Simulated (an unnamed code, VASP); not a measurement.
**Two plane-wave programs on CO**

```xyz
16
Lattice="7.7418 0.0000 0.0000 0.0000 7.7418 0.0000 0.0000 0.0000 7.7418" Properties=species:S:1:pos:R:3 pbc="T T T"
O     6.0166    5.8685    4.0860
O     7.7320    4.0839    7.2013
O     1.6878    8.0075    4.6067
O     0.7901    0.9146    1.1667
O     1.9974    3.7315    2.3782
O     5.2789    3.4138    1.5925
O     4.9874    6.3454    7.6745
O     6.0776    1.7340    4.5016
C     6.5863    6.2055    3.1748
C     8.3676    4.9179    6.7889
C     2.1834    7.1193    4.1228
C     0.1210    0.6521    0.2989
C     1.2400    3.7575    3.2110
C     5.0007    2.3904    1.2135
C     4.5104    7.0341    6.9213
C     5.4846    2.4032    5.1870
```

Alike in both runs: functional r2SCAN; dispersion D3(BJ); k mesh 1 × 1 × 1; occupations fermi-dirac, width 0.05 eV; no spin polarisation.

The unnamed code relaxed the structure, and its values are those at the end. VASP's run is a single point on that final structure, the one shown.

|  | VASP | unnamed code |
| --- | --- | --- |
| version | VASP 6.6.1 | unnamed code |
| potentials or method | VASP PAW PBE potentials, release 64 (O, C) | scalar-relativistic, plane waves, PAW |
| plane-wave cutoff (eV) | 520 | 500 |
| valence electrons in the cell | 80 | 80 |

```tsv
	VASP	unnamed code	unnamed code less VASP
rms of the force components (eV/Å)	0.611	0.010	-0.6005
```

VASP's potentials were made for PBE, not for r2SCAN. One of these differences is far larger than is usual between the two programs; its cause wasn't traced. The unnamed code's warnings: dispersion damping borrowed.

Noted on VASP's run: the standard files for N, O and F lose accuracy on very short bonds.

How long it took:

- unnamed code: 5.5 min of wall time on 1 thread of an Arm Neoverse V1, started by `dft run input.yaml --threads 1 --pin off --max-ram 3072MiB --backend cpu --events-out ev --progress --plain --runs-dir out`.

Each run was timed once on a shared host, so it is rough. The unnamed code's time covers its whole relaxation, of 16 steps. The unnamed code was a development build. These times show the scale of the cost.
